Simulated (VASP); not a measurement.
# Cu (Im-3m) in VASP: a series of runs

Cu is run at these levels: PBE; tasks: electric field gradients.

Program: VASP 6.6.1. These are calculated values, not measurements. Logs are shortened: lines on timing, memory, paths and dates and some standing lists are left out, and cuts for length are marked.

### Step 1. The cell of the first run

It takes space group Im-3m (No. 229, cubic). The conventional cell has a = 2.942 Å, b = 2.942 Å, c = 2.942 Å, α = 90.00°, β = 90.00°, γ = 90.00°. Cu (site symmetry m-3m) has 14 Cu at 2.55 to 2.94 Å within 3.4 Å.

### Step 2. Electric field gradients, PBE (volume scaled by 1.06)

INCAR

```
SYSTEM = Cu
ALGO     = Normal         ! electronic algorithm
EDIFF    = 1E-8           ! SCF threshold, eV
ENCUT    = 520            ! plane-wave cutoff, eV
GGA      = PE             ! functional
ISIF     = 2              ! what is computed and relaxed
ISMEAR   = -1             ! smearing method
LASPH    = .TRUE.         ! aspherical terms in the spheres
LCHARG   = .FALSE.        ! write CHGCAR
LEFG     = .TRUE.       
LREAL    = .FALSE.        ! projectors in reciprocal space
LWAVE    = .FALSE.        ! write WAVECAR
NBANDS   = 12             ! bands
NELM     = 100            ! most SCF steps
PREC     = Accurate       ! precision mode
SIGMA    = 0.08           ! smearing width, eV
```

KPOINTS

```
k-points
0
G
  16 16 16
  0 0 0
```

POSCAR

```
Cu
1.0
   -1.4709088796      1.4709088796      1.4709088796
    1.4709088796     -1.4709088796      1.4709088796
    1.4709088796      1.4709088796     -1.4709088796
Cu
1
Direct
    0.0000000000      0.0000000000      0.0000000000
```

Potentials or basis: VASP PAW PBE potentials, release 64 (Cu).

On the command line:

```console
cat potpaw_PBE.64/Cu/POTCAR > POTCAR
mpirun -np 1 vasp_std > vasp.out
```

OUTCAR:

```text
SYSTEM = Cu
   EDIFF = 1E-8
   ENCUT = 520
   GGA = PE
   ISIF = 2
   ISMEAR = -1
   LASPH = .TRUE.
   LREAL = .FALSE.
   NELM = 100
   PREC = Accurate

 ion  position               nearest neighbor table
   1  0.000  0.000  0.000-

  LATTYP: Found a body centered cubic cell.
 ALAT       =     2.9418177592

  Lattice vectors:

 A1 = (  -1.4709088796,   1.4709088796,   1.4709088796)
 A2 = (   1.4709088796,  -1.4709088796,   1.4709088796)
 A3 = (   1.4709088796,   1.4709088796,  -1.4709088796)

Analysis of symmetry for initial positions (statically):
=====================================================================
 Subroutine PRICEL returns:
 Original cell was already a primitive cell.

 Routine SETGRP: Setting up the symmetry group for a
 body centered cubic supercell.

 Subroutine GETGRP returns: Found 48 space group operations
 (whereof 48 operations were pure point group operations)
 out of a pool of 48 trial point group operations.

The static configuration has the point symmetry O_h .

Analysis of symmetry for dynamics (positions and initial velocities):
=====================================================================
 Subroutine PRICEL returns:
 Original cell was already a primitive cell.

 Routine SETGRP: Setting up the symmetry group for a
 body centered cubic supercell.

 Subroutine GETGRP returns: Found 48 space group operations
 (whereof 48 operations were pure point group operations)
 out of a pool of 48 trial point group operations.

The dynamic configuration has the point symmetry O_h .

 Subroutine INISYM returns: Found 48 space group operations
 (whereof 48 operations are pure point group operations),
 and found     1 'primitive' translations

----------------------------------------------------------------------------------------

                                     Primitive cell

  volume of cell :      12.7297

  direct lattice vectors                    reciprocal lattice vectors
    -1.470908880  1.470908880  1.470908880     0.000000000  0.339925883  0.339925883
     1.470908880 -1.470908880  1.470908880     0.339925883  0.000000000  0.339925883
     1.470908880  1.470908880 -1.470908880     0.339925883  0.339925883  0.000000000

  length of vectors
     2.547688913  2.547688913  2.547688913     0.480727794  0.480727794  0.480727794

  position of ions in fractional coordinates (direct lattice)
     0.000000000  0.000000000  0.000000000

  ion indices of the primitive-cell ions
   primitive index   ion index
                 1           1

----------------------------------------------------------------------------------------

 KPOINTS: k-points

Automatic generation of k-mesh.
 Grid dimensions read from file:
 generate k-points for:   16   16   16

 Generating k-lattice:

  Cartesian coordinates                     Fractional coordinates (reciprocal lattice)
     0.000000000  0.021245368  0.021245368     0.062500000  0.000000000  0.000000000
     0.021245368  0.000000000  0.021245368     0.000000000  0.062500000  0.000000000
     0.021245368  0.021245368  0.000000000     0.000000000  0.000000000  0.062500000

  Length of vectors
     0.030045487  0.030045487  0.030045487

  Shift w.r.t. Gamma in fractional coordinates (k-lattice)
     0.000000000  0.000000000  0.000000000

 Subroutine IBZKPT returns following result:
 ===========================================

 Found    145 irreducible k-points:

 Following reciprocal coordinates:
            Coordinates               Weight
  0.000000  0.000000  0.000000      1.000000
  0.062500  0.000000  0.000000     12.000000
  0.125000  0.000000  0.000000     12.000000
  0.187500  0.000000  0.000000     12.000000
  0.250000  0.000000  0.000000     12.000000
  0.312500  0.000000  0.000000     12.000000
[... 16 lines left out ...]
  0.187500  0.187500  0.000000     24.000000
  0.250000  0.187500  0.000000     48.000000
 [... further k-points ...]
   k-points           NKPTS =    145   k-points in BZ     NKDIM =    145   number of bands    NBANDS=     12
   number of dos      NEDOS =    301   number of ions     NIONS =      1
   total plane-waves  NPLWV =   8000
   dimension x,y,z NGX =    20 NGY =   20 NGZ =   20
   dimension x,y,z NGXF=    40 NGYF=   40 NGZF=   40
   ions per type =               1
   NGX,Y,Z   is equivalent  to a cutoff of  13.05, 13.05, 13.05 a.u.
   NGXF,Y,Z  is equivalent  to a cutoff of  26.10, 26.10, 26.10 a.u.
 SYSTEM =  Cu
   PREC   = accura    normal or accurate (medium, high low for compatibility)
   ISTART =      0    job   : 0-new  1-cont  2-samecut
   ICHARG =      2    charge: 1-file 2-atom 10-const
   ISPIN  =      1    spin polarized calculation?
   LNONCOLLINEAR =      F non collinear calculations
   LSORBIT =      F    spin-orbit coupling
   LASPH  =      T    aspherical Exc in radial PAW
   ENCUT  =  520.0 eV  38.22 Ry    6.18 a.u.   4.74  4.74  4.74*2*pi/ulx,y,z
   NELM   =    100;   NELMIN=  2; NELMDL= -5     # of ELM steps
   EDIFF  = 0.1E-07   stopping-criterion for ELM
   LREAL  =      F    real-space projection
   EDIFFG = 0.1E-06   stopping-criterion for IOM
   NSW    =      0    number of steps for IOM
   IBRION =     -1    ionic relax: 0-MD 1-quasi-New 2-CG
   NFREE  =      0    steps in history (QN), initial steepest desc. (CG)
   ISIF   =      2    stress and relaxation
   ISYM   =      2    0-nonsym 1-usesym 2-fastsym
   POTIM  = 0.5000    time-step for ionic-motion
   TEBEG  =    0.0;   TEEND  =   0.0 temperature during run
   PSTRESS=    0.0 pullay stress
   NELECT =      11.0000    total number of electrons
   NUPDOWN=      -1.0000    fix difference up-down
   EMIN   =  10.00;   EMAX   =-10.00  energy-range for DOS
   EFERMI =   0.00;   METHOD = LEGACY
   ISMEAR =    -1;   SIGMA  =   0.08  broadening in eV -4-tet -1-fermi 0-gaus
   EFERMI_NEDOS =   21; number of points for ismear=-14 and -15
   IALGO  =     38    algorithm
   IMIX   =      4    mixing-type and parameters
     AMIX     =   0.40;   BMIX     =  1.00
     AMIX_MAG =   1.60;   BMIX_MAG =  1.00
  volume/ion in A,a.u.               =      12.73        85.90
  Fermi-wavevector in a.u.,A,eV,Ry     =   1.559313  2.946674 33.081980  2.431457
  Thomas-Fermi vector in A             =   2.662690
   LORBIT       =      0    0 simple, 1 ext, 2 COOP (PROOUT), +10 PAW based schemes
   GGA     = PE    functional components
   LHFCALC =     F    Hartree Fock is set to
   AEXX    =    0.0000 exact exchange contribution
   IVDW    =     0    specifies the selected vdW correction
   LEPSILON=     F    determine dielectric tensor
   LRPA    =     F    only Hartree local field effects (RPA)
 non-spin polarized calculation
  energy-cutoff  :      520.00
  volume of cell :       12.73
 maximum number of plane-waves:       370
   NGX =  9   NGY =  9   NGZ =  9

 number of electron      11.0000014 magnetization

 Free energy of the ion-electron system (eV)
  ---------------------------------------------------
  ext. energy  EPLUGINS =         0.00000000
  ---------------------------------------------------
  free energy    TOTEN  =        -3.67806550 eV

  energy without entropy =       -3.66776118  energy(sigma->0) =       -3.67291334

 E-fermi :   6.7000     XC(G=0): -12.2985

 val. band max:        6.6713612559   @ k =  -0.3750   0.4375   0.1250
 cond. band min:       6.7215094279   @ k =   0.2500   0.1875   0.0625
 fundamental gap:      0.0501481720
 Fermi energy:         6.6999866067

 k-point     1 :       0.0000    0.0000    0.0000
  band No.  band energies     occupation
      1      -2.0974      2.00000
      2       3.8118      2.00000
      3       3.8118      2.00000
      4       3.8118      2.00000
      5       4.7171      2.00000
      6       4.7171      2.00000
      7      31.0276      0.00000
      8      31.0276      0.00000
      9      31.0276      0.00000
     10      33.4241      0.00000
     11      33.4241      0.00000
     12      33.4241      0.00000

 k-point     2 :       0.0625    0.0000    0.0000
  band No.  band energies     occupation
      1      -1.9547      2.00000
      2       3.7869      2.00000
      3       3.8110      2.00000
      4       3.8634      2.00000
      5       4.6928      2.00000
      6       4.7188      2.00000
      7      29.2718      0.00000
      8      30.5378      0.00000
      9      30.6036      0.00000
     10      31.9314      0.00000
     11      32.2461      0.00000
     12      32.6026      0.00000

 k-point     3 :       0.1250    0.0000    0.0000
  band No.  band energies     occupation
      1      -1.5322      2.00000
      2       3.7166      2.00000
      3       3.8023      2.00000
      4       4.0130      2.00000
      5       4.6366      2.00000
      6       4.7248      2.00000
      7      26.0595      0.00000
      8      29.0949      0.00000
      9      29.7815      0.00000
     10      29.9709      0.00000
     11      31.3987      0.00000
     12      32.7473      0.00000
[... 286 lines left out ...]
 k-point    23 :       0.1875    0.1875    0.0000
  band No.  band energies     occupation
      1       1.2674      2.00000
      2       3.4378      2.00000
      3       3.5042      2.00000
      4       4.5297      2.00000
      5       4.8178      2.00000
      6       5.2470      2.00000
      7      18.7295      0.00000
      8      18.9456      0.00000
      9      24.6659      0.00000
     10      30.4785      0.00000
     11      32.6180      0.00000
     12      36.5480      0.00000

 k-point    24 :       0.2500    0.1875    0.0000
  band No.  band energies     occupation
      1       2.0386      2.00000
      2       3.3294      2.00000
      3       3.5636      2.00000
      4       4.5724      2.00000
      5       4.8522      2.00000
      6       5.9062      1.99990
      7      15.9843      0.00000
      8      17.9854      0.00000
      9      23.8484      0.00000
     10      30.4531      0.00000
     11      33.2429      0.00000
     12      36.9993      0.00000

 [... further k-points ...]
[... 5 lines left out ...]
  --------------------------------------------------------------------------------------
  -------------------------------------------------------------------------------------
  Total       -0.5125837     -0.5125837     -0.5125837     -0.0000000     -0.0000000      0.0000000
  in kB      -64.5146037    -64.5146037    -64.5146037     -0.0000000     -0.0000000      0.0000000
  external PRESSURE =     -64.5146037 kB  Pullay stress =       0.0000000 kB

 VOLUME and BASIS-vectors are now :
 -----------------------------------------------------------------------------
  energy-cutoff  :      520.00
  volume of cell :       12.73
      direct lattice vectors                 reciprocal lattice vectors
    -1.470908880  1.470908880  1.470908880     0.000000000  0.339925883  0.339925883
     1.470908880 -1.470908880  1.470908880     0.339925883  0.000000000  0.339925883
     1.470908880  1.470908880 -1.470908880     0.339925883  0.339925883  0.000000000

 POSITION                                       TOTAL-FORCE (eV/Angst)
 -----------------------------------------------------------------------------------
      0.00000      0.00000      0.00000         0.000000      0.000000     -0.000000
 -----------------------------------------------------------------------------------
    total drift:                                0.000000      0.000000      0.000000

  FREE ENERGIE OF THE ION-ELECTRON SYSTEM (eV)
  ---------------------------------------------------
  free  energy   TOTEN  =        -3.6780655014 eV

  energy  without entropy=       -3.6677611780  energy(sigma->0) =       -3.67291334

 Electric field gradients (V/A^2)
---------------------------------------------------------------------
 ion       V_xx      V_yy      V_zz      V_xy      V_xz      V_yz
---------------------------------------------------------------------
   1      -0.000     0.000     0.000     0.001     0.001     0.001
---------------------------------------------------------------------

 Electric field gradients after diagonalization (V/A^2)
 (convention: |V_zz| > |V_xx| > |V_yy|)
----------------------------------------------------------------------
 ion       V_xx      V_yy      V_zz     asymmetry (V_yy - V_xx)/ V_zz
----------------------------------------------------------------------
   1      -0.001    -0.001     0.001       0.000
----------------------------------------------------------------------

           NMR quadrupolar parameters

 Cq : quadrupolar parameter    Cq=e*Q*V_zz/h
 eta: asymmetry parameters     (V_yy - V_xx)/ V_zz
 Q  : nuclear electric quadrupole moment in mb (millibarn)
----------------------------------------------------------------------
 ion       Cq(MHz)       eta       Q (mb)
----------------------------------------------------------------------
   1       0.000       0.000       1.000
----------------------------------------------------------------------
```

Run time: 29 s. Hardware: 1 thread of Intel Xeon Platinum 8259CL at 2.50GHz (Skylake/Cascade Lake), shared host; peak memory 0.13 GiB.

Results:

| Property | Result |
| --- | --- |
| Free energy | -3.6781 eV |
| Pressure | -6.5 GPa |

Caveat: without QUAD_EFG the Cq values of the log hold for a quadrupole moment of 1 mb, not for the nuclei.

### Step 3. Electric field gradients, PBE (volume scaled by 1.06)

INCAR

```
  ALGO = Normal
  EDIFF = 1E-8
  ENCUT = 520
  GGA = PE
  ISIF = 2
  ISMEAR = -1
  LASPH = True
  LCHARG = False
  LEFG = True
  LREAL = False
  LWAVE = False
  NBANDS = 12
  NELM = 60
  PREC = Accurate
  SIGMA = 0.08
```

KPOINTS

```
k-points
0
Gamma
  16 16 16
```

POSCAR is that of step 2.

Potentials or basis: VASP PAW PBE potentials, release 64 (Cu).

On the command line:

```console
cat potpaw_PBE.64/Cu/POTCAR > POTCAR
mpirun -np 1 vasp_std > vasp.out
```

OUTCAR:

```text
EDIFF = 1E-8
   ENCUT = 520
   GGA = PE
   ISIF = 2
   ISMEAR = -1
   LASPH = True
   LREAL = False
   NELM = 60
   PREC = Accurate

 ion  position               nearest neighbor table
   1  0.000  0.000  0.000-

  LATTYP: Found a body centered cubic cell.
 ALAT       =     2.9418177592

  Lattice vectors:

 A1 = (  -1.4709088796,   1.4709088796,   1.4709088796)
[... 566 lines left out ...]
    total drift:                                0.000000      0.000000      0.000000

  FREE ENERGIE OF THE ION-ELECTRON SYSTEM (eV)
  ---------------------------------------------------
  free  energy   TOTEN  =        -3.6780655014 eV

  energy  without entropy=       -3.6677611780  energy(sigma->0) =       -3.67291334

 Electric field gradients (V/A^2)
---------------------------------------------------------------------
 ion       V_xx      V_yy      V_zz      V_xy      V_xz      V_yz
---------------------------------------------------------------------
   1      -0.000     0.000     0.000     0.001     0.001     0.001
---------------------------------------------------------------------

 Electric field gradients after diagonalization (V/A^2)
 (convention: |V_zz| > |V_xx| > |V_yy|)
----------------------------------------------------------------------
 ion       V_xx      V_yy      V_zz     asymmetry (V_yy - V_xx)/ V_zz
----------------------------------------------------------------------
   1      -0.001    -0.001     0.001       0.000
----------------------------------------------------------------------

           NMR quadrupolar parameters

 Cq : quadrupolar parameter    Cq=e*Q*V_zz/h
 eta: asymmetry parameters     (V_yy - V_xx)/ V_zz
 Q  : nuclear electric quadrupole moment in mb (millibarn)
----------------------------------------------------------------------
 ion       Cq(MHz)       eta       Q (mb)
----------------------------------------------------------------------
   1       0.000       0.000       1.000
----------------------------------------------------------------------
```

OSZICAR:

```text
N       E                     dE             d eps       ncg     rms          rms(c)
DAV:   1     0.425811510503E+02    0.42581E+02   -0.54045E+03  3848   0.152E+03
DAV:   2    -0.315538463117E+01   -0.45737E+02   -0.42053E+02  3568   0.199E+02
DAV:   3    -0.453422457631E+01   -0.13788E+01   -0.13438E+01  4088   0.393E+01
DAV:   4    -0.454319343830E+01   -0.89689E-02   -0.89676E-02  3980   0.287E+00
DAV:   5    -0.454328577299E+01   -0.92335E-04   -0.92334E-04  4060   0.295E-01    0.748E+00
DAV:   6    -0.410639012571E+01    0.43690E+00   -0.14850E+01  4028   0.718E+01    0.431E+00
DAV:   7    -0.368890655165E+01    0.41748E+00   -0.25203E+00  4084   0.298E+01    0.545E-01
DAV:   8    -0.367959350094E+01    0.93131E-02   -0.49540E-03  4044   0.101E+00    0.296E-01
DAV:   9    -0.367807189002E+01    0.15216E-02   -0.10031E-02  4200   0.171E+00    0.380E-02
DAV:  10    -0.367806620494E+01    0.56851E-05   -0.74250E-05  5212   0.147E-01    0.917E-03
DAV:  11    -0.367806547033E+01    0.73461E-06   -0.12587E-06  4192   0.194E-02    0.690E-04
DAV:  12    -0.367806545736E+01    0.12967E-07   -0.41446E-08  3032   0.301E-03    0.128E-04
DAV:  13    -0.367806549939E+01   -0.42030E-07   -0.48309E-09  2288   0.944E-04    0.211E-05
DAV:  14    -0.367806550144E+01   -0.20423E-08   -0.69167E-10  1936   0.428E-04
   1 F= -.36780655E+01 E0= -.36729133E+01  d E =-.103043E-01
```

It took 30 s on 1 thread of Intel Xeon Platinum 8259CL at 2.50GHz (Skylake/Cascade Lake), shared host; peak memory 0.14 GiB.

What came out:

| Property | Result |
| --- | --- |
| Free energy | -3.6781 eV |
| Pressure | -6.5 GPa |

Levels at points of the mesh, in eV from the Fermi level:
```
           k point  band 3  band 4  band 5  band 6  band 7  band 8
(0.00, 0.00, 0.00)   -2.89   -2.89   -1.98   -1.98   24.33   24.33
(0.50, 0.00, 0.00)   -2.02   -1.89   -1.33   -0.41    3.95   16.63
(0.50, 0.50, 0.50)   -1.49   -1.49   -1.49    7.87    7.87    7.87
```

Caveat: without QUAD_EFG the Cq values of the log hold for a quadrupole moment of 1 mb, not for the nuclei.
